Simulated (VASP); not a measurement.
# Zn2C in VASP: notebook

The runs below take Zn2C through single point, with PBE.

Program: VASP 6.6.1. These are calculated values, not measurements. Logs are shortened: lines on timing, memory, paths and dates and some standing lists are left out, and cuts for length are marked.

## (1) The cell of the first run

It takes space group R-3m (No. 166, trigonal). Conventional cell: a = 3.657 Å, b = 3.657 Å, c = 8.904 Å, α = 90.00°, β = 90.00°, γ = 120.00°. C (site symmetry -3m) has 8 Zn at 2.23 to 2.24 Å within 2.9 Å. Zn (site symmetry 3m) has 4 C at 2.23 to 2.24 Å and 6 Zn at 2.58 Å within 2.9 Å.

## (2) Single point, PBE (epitaxial 111 strain +0.3%)

INCAR reads:

```
PREC     = Accurate       # precision mode
ENCUT    = 600            # plane-wave cutoff, eV
EDIFF    = 1E-6           # SCF threshold, eV
ISMEAR   = -1             # smearing method
SIGMA    = 0.02           # smearing width, eV
LREAL    = False          # projectors in reciprocal space
LASPH    = True           # aspherical terms in the spheres
NELM     = 120            # most SCF steps
ALGO     = Normal         # electronic algorithm
ISIF     = 2              # what is computed and relaxed
LWAVE    = False          # write WAVECAR
LCHARG   = False          # write CHGCAR
GGA      = PE             # functional
NBANDS   = 21             # bands
GGA_COMPAT= False
```

KPOINTS reads:

```
Automatic mesh
0
Gamma
  8 8 8
```

POSCAR reads:

```
Zn2C
1.0
   -0.0104027420      2.5755379272      2.5755379272
    2.5755379272     -0.0104027420      2.5755379272
    2.5755379272      2.5755379272     -0.0104027420
C Zn
1 2
Direct
    0.0000000000      0.0000000000      0.0000000000
    0.2500000000      0.2500000000      0.2500000000
    0.7500000000      0.7500000000      0.7500000000
```

Potentials or basis: VASP PAW PBE potentials, release 64 (C, Zn).

Launch:

```sh
$ cat potpaw_PBE.64/C/POTCAR potpaw_PBE.64/Zn/POTCAR > POTCAR
$ mpirun -np 1 vasp_std > vasp.out
```

OUTCAR:

```text
PREC = Accurate
   ENCUT = 600
   EDIFF = 1E-6
   ISMEAR = -1
   LREAL = False
   LASPH = True
   NELM = 120
   ISIF = 2
   GGA = PE

 ion  position               nearest neighbor table
   1  0.000  0.000  0.000-   2 2.23   3 2.23   3 2.24   3 2.24   3 2.24   2 2.24   2 2.24   2 2.24

   2  0.250  0.250  0.250-   1 2.23   1 2.24   1 2.24   1 2.24   3 2.58   3 2.58   3 2.58   3 2.58
                             3 2.58   3 2.58
   3  0.750  0.750  0.750-   1 2.23   1 2.24   1 2.24   1 2.24   2 2.58   2 2.58   2 2.58   2 2.58
                             2 2.58   2 2.58

  LATTYP: Found a trigonal (rhomboedric) cell.
 ALAT       =     3.6423755224
 COS(alpha) =     0.4959568985

  Lattice vectors:

 A1 = (  -0.0104027420,   2.5755379272,   2.5755379272)
 A2 = (   2.5755379272,  -0.0104027420,   2.5755379272)
 A3 = (   2.5755379272,   2.5755379272,  -0.0104027420)

Analysis of symmetry for initial positions (statically):
=====================================================================
 Subroutine PRICEL returns:
 Original cell was already a primitive cell.

 Routine SETGRP: Setting up the symmetry group for a
 trigonal (rhombohedral) supercell.

 Subroutine GETGRP returns: Found 12 space group operations
 (whereof 12 operations were pure point group operations)
 out of a pool of 12 trial point group operations.

The static configuration has the point symmetry D_3d.

Analysis of symmetry for dynamics (positions and initial velocities):
=====================================================================
 Subroutine PRICEL returns:
 Original cell was already a primitive cell.

 Routine SETGRP: Setting up the symmetry group for a
 trigonal (rhombohedral) supercell.

 Subroutine GETGRP returns: Found 12 space group operations
 (whereof 12 operations were pure point group operations)
 out of a pool of 12 trial point group operations.

The dynamic configuration has the point symmetry D_3d.

 Subroutine INISYM returns: Found 12 space group operations
 (whereof 12 operations are pure point group operations),
 and found     1 'primitive' translations

----------------------------------------------------------------------------------------

                                     Primitive cell

  volume of cell :      34.3761

  direct lattice vectors                    reciprocal lattice vectors
[... 86 lines left out ...]
   LASPH  =      T    aspherical Exc in radial PAW
   ENCUT  =  600.0 eV  44.10 Ry    6.64 a.u.   7.27  7.27  7.27*2*pi/ulx,y,z
   NELM   =    120;   NELMIN=  2; NELMDL= -5     # of ELM steps
   EDIFF  = 0.1E-05   stopping-criterion for ELM
   LREAL  =      F    real-space projection
   EDIFFG = 0.1E-04   stopping-criterion for IOM
   NSW    =      0    number of steps for IOM
   IBRION =     -1    ionic relax: 0-MD 1-quasi-New 2-CG
   NFREE  =      0    steps in history (QN), initial steepest desc. (CG)
   ISIF   =      2    stress and relaxation
   ISYM   =      2    0-nonsym 1-usesym 2-fastsym
   POTIM  = 0.5000    time-step for ionic-motion
   TEBEG  =    0.0;   TEEND  =   0.0 temperature during run
   PSTRESS=    0.0 pullay stress
   NELECT =      28.0000    total number of electrons
   NUPDOWN=      -1.0000    fix difference up-down
   EMIN   =  10.00;   EMAX   =-10.00  energy-range for DOS
   EFERMI =   0.00;   METHOD = LEGACY
   ISMEAR =    -1;   SIGMA  =   0.02  broadening in eV -4-tet -1-fermi 0-gaus
   EFERMI_NEDOS =   21; number of points for ismear=-14 and -15
   IALGO  =     38    algorithm
   IMIX   =      4    mixing-type and parameters
     AMIX     =   0.40;   BMIX     =  1.00
     AMIX_MAG =   1.60;   BMIX_MAG =  1.00
  volume/ion in A,a.u.               =      11.46        77.33
  Fermi-wavevector in a.u.,A,eV,Ry     =   1.528886  2.889176 31.803520  2.337493
  Thomas-Fermi vector in A             =   2.636583
   LORBIT       =      0    0 simple, 1 ext, 2 COOP (PROOUT), +10 PAW based schemes
   GGA     = PE    functional components
   LHFCALC =     F    Hartree Fock is set to
   AEXX    =    0.0000 exact exchange contribution
   IVDW    =     0    specifies the selected vdW correction
   LEPSILON=     F    determine dielectric tensor
   LRPA    =     F    only Hartree local field effects (RPA)
 non-spin polarized calculation
  energy-cutoff  :      600.00
  volume of cell :       34.38
 maximum number of plane-waves:      1173
 NGX is ok and might be reduce to    30

 number of electron      28.0000025 magnetization

 Free energy of the ion-electron system (eV)
  ---------------------------------------------------
  ext. energy  EPLUGINS =         0.00000000
  ---------------------------------------------------
  free energy    TOTEN  =        -9.25281187 eV

  energy without entropy =       -9.25266449  energy(sigma->0) =       -9.25273818

 E-fermi :   4.6750     XC(G=0): -12.0573

 val. band max:        4.6704756864   @ k =   0.0000   0.0000   0.0000
 cond. band min:       5.4532871969   @ k =   0.5000   0.5000   0.5000
 fundamental gap:      0.7828115105
 Fermi energy:         4.6749763327

 k-point     1 :       0.0000    0.0000    0.0000
  band No.  band energies     occupation
      1      -9.4020      2.00000
      2      -4.0569      2.00000
      3      -4.0569      2.00000
      4      -4.0520      2.00000
      5      -3.8509      2.00000
      6      -3.8509      2.00000
[... 565 lines left out ...]
     20      14.9833      0.00000
     21      16.1212      0.00000

 [... further k-points ...]

------------------------ aborting loop because EDIFF is reached ----------------------------------------

  FORCE on cell =-STRESS in cart. coord.  units (eV):
  Direction    XX          YY          ZZ          XY          YZ          ZX
  --------------------------------------------------------------------------------------
  -------------------------------------------------------------------------------------
  Total        0.9258976      0.9258976      0.9258976      0.0535142      0.0535142      0.0535142
  in kB       43.1535409     43.1535409     43.1535409      2.4941519      2.4941519      2.4941519
  external PRESSURE =      43.1535409 kB  Pullay stress =       0.0000000 kB

 VOLUME and BASIS-vectors are now :
 -----------------------------------------------------------------------------
  energy-cutoff  :      600.00
  volume of cell :       34.38
      direct lattice vectors                 reciprocal lattice vectors
    -0.010402742  2.575537927  2.575537927    -0.192961965  0.193744510  0.193744510
     2.575537927 -0.010402742  2.575537927     0.193744510 -0.192961965  0.193744510
     2.575537927  2.575537927 -0.010402742     0.193744510  0.193744510 -0.192961965

 POSITION                                       TOTAL-FORCE (eV/Angst)
 -----------------------------------------------------------------------------------
      0.00000      0.00000      0.00000         0.000000     -0.000000     -0.000000
      1.28517      1.28517      1.28517         0.001728      0.001728      0.001728
      3.85550      3.85550      3.85550        -0.001728     -0.001728     -0.001728
 -----------------------------------------------------------------------------------
    total drift:                               -0.000000      0.000000      0.000000

  FREE ENERGIE OF THE ION-ELECTRON SYSTEM (eV)
  ---------------------------------------------------
  free  energy   TOTEN  =        -9.2528118746 eV

  energy  without entropy=       -9.2526644916  energy(sigma->0) =       -9.25273818
```

stdout:

```text
POSCAR found type information on POSCAR C Zn
 POSCAR found :  2 types and       3 ions
 scaLAPACK will be used
 LDA part: xc-table for (Slater+PW92), standard interpolation
 POSCAR, INCAR and KPOINTS ok, starting setup
 FFT: planning ... GRIDC
 FFT: planning ... GRID_SOFT
 FFT: planning ... GRID
 WAVECAR not read
 entering main loop
```

It took 53 s on 1 thread of Intel Xeon 8259CL, shared host; peak memory 0.2 GiB.

What came out:

| Item | Value |
| --- | --- |
| Free energy | -9.2528 eV |
| Pressure | 4.3 GPa |
| Band gap on the k mesh | 0.01 eV |

Forces on the atoms (eV/Å):
```
C    0.000  0.000  0.000
Zn   0.002  0.002  0.002
Zn  -0.002 -0.002 -0.002
```

Caveat: the cell differs from its parent crystal (epitaxial 111 strain +0.3%); the cell stands under pressure; the smearing spreads over this small gap; the structure was generated, so it needn't be the stable form of Zn2C.

## (3) Single point, PBE (shear xy strain +1.7%)

INCAR reads:

```
SYSTEM = Zn2C
  PREC = Accurate
  ENCUT = 600
  EDIFF = 1E-6
  ISMEAR = -1
  SIGMA = 0.02
  LREAL = .False.
  LASPH = .True.
  NELM = 120
  ALGO = Normal
  ISIF = 2
  LWAVE = .False.
  LCHARG = .False.
  GGA = PE
  NBANDS = 21
  GGA_COMPAT = .False.
```

KPOINTS reads:

```
Automatic mesh
0
Gamma
  8 8 8
  0 0 0
```

POSCAR reads:

```
Zn2C
1.0
    0.0221703616      2.5779490272      2.5779490272
    2.5779490272      0.0221703616      2.5779490272
    2.6001193888      2.6001193888      0.0000000000
C Zn
1 2
Direct
    0.0000000000      0.0000000000      0.0000000000
    0.2500000000      0.2500000000      0.2500000000
    0.7500000000      0.7500000000      0.7500000000
```

Potentials or basis: VASP PAW PBE potentials, release 64 (C, Zn).

Launch:

```sh
$ cat potpaw_PBE.64/C/POTCAR potpaw_PBE.64/Zn/POTCAR > POTCAR
$ mpirun -np 1 vasp_std > vasp.out
```

Run time: 77 s. Hardware: 1 thread of Intel Xeon 8259CL, shared host; peak memory 0.22 GiB.

The run converged. Its results:

```yaml
Free_energy: -9.2478 eV
Pressure: 4.9 GPa
Largest_force: 0.007 eV/Å
Band_gap_on_the_k_mesh: 0.03 eV
```

Forces on the atoms (eV/Å):
```
C    0.000  0.000  0.000
Zn   0.000  0.000 -0.007
Zn   0.000  0.000  0.007
```

Stress tensor (GPa, compression positive):
```
 4.86 -1.07  0.00
-1.07  4.86  0.00
 0.00  0.00  4.84
```

Levels at points of the mesh, in eV from the valence-band top:
| k point | band 11 | band 12 | band 13 | band 14 | band 15 | band 16 | band 17 | band 18 |
| --- | --- | --- | --- | --- | --- | --- | --- | --- |
| (0.00, 0.00, 0.00) | -6.83 | -0.09 | -0.02 | 0.00 | 0.03 | 4.02 | 4.20 | 4.37 |
| (0.50, 0.00, 0.00) | -7.27 | -7.02 | -1.18 | -1.18 | 0.79 | 5.05 | 5.14 | 5.93 |
| (0.50, 0.50, 0.00) | -6.85 | -5.31 | -3.87 | -3.65 | 0.89 | 1.65 | 7.45 | 8.99 |
| (0.00, 0.00, 0.50) | -7.25 | -7.06 | -1.11 | -1.11 | 0.94 | 5.18 | 5.27 | 5.88 |
| (0.50, 0.00, 0.50) | -6.85 | -5.31 | -3.76 | -3.76 | 0.94 | 1.59 | 7.43 | 9.05 |

Caveat: the cell differs from its parent crystal (shear xy strain +1.7%); the cell stands under pressure; the structure was generated, so it needn't be the stable form of Zn2C.

The gap in the log of VASP goes by the Fermi energy; the results here count the filled bands.